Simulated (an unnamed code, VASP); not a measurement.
# One calculation of HgTe, two programs

```xyz
6
Lattice="4.7613 0.0000 0.0000 -2.3807 4.1234 0.0000 0.0000 0.0000 10.4315" Properties=species:S:1:pos:R:3 pbc="T T T"
Hg    0.7272    1.2595    0.0000
Hg   -1.6535    2.8639    6.9543
Hg    3.3069    0.0000    3.4772
Te    1.1734    2.0323    5.2157
Te   -1.2073    2.0911    1.7386
Te    2.4146    0.0000    8.6929
```

Alike in both runs: functional PBE; k mesh 6 × 6 × 2; occupations gaussian, width 0.02 eV; no spin polarisation.

The unnamed code relaxed the structure, and its values are those at the end. VASP's run is a single point on that final structure, the one shown.

|  | VASP | unnamed code |
| --- | --- | --- |
| version | VASP 6.6.1 | unnamed code |
| potentials or method | VASP PAW PBE potentials, release 64 (Hg, Te), cutoff 520 eV | scalar-relativistic, plane waves, PAW |
| valence electrons in the cell | 54 | 108 |

|  | VASP | unnamed code | unnamed code less VASP |
| --- | --- | --- | --- |
| gap on the k mesh at the Fermi level (eV) | 0.70 | 0.72 | +0.015 |
| least direct gap on the mesh (eV) | 0.82 | 0.84 | +0.018 |
| pressure (GPa) | 0.1 | 0.0 | -0.11 |
| rms of the force components (eV/Å) | 0.014 | 0.000 | -0.0139 |

With one functional, cell and mesh, what is left measures potentials, basis and numerics. VASP's potentials hold 54 valence electrons a cell and the unnamed code's 108, so a difference there can come from the potentials and not from the codes.

Neither program's run includes spin-orbit coupling.

Run times:

|  | unnamed code | VASP |
| --- | --- | --- |
| wall time | 107 s | not given |
| run on | 1 thread | 1 core |
| processor | AMD EPYC 7R43 (Zen 3) | Intel Xeon Platinum 8488C (Sapphire Rapids) |
| launch command | `dft run input.yaml --threads 1 --pin off --max-ram 2560MiB --backend cpu --events-out ev --progress --plain --runs-dir out` | `mpirun -np 1 vasp_std > vasp.out` |

Each time is that of a single run on a shared host, so it is rough. The unnamed code's time covers its whole relaxation, of 8 steps. The unnamed code was a development build.
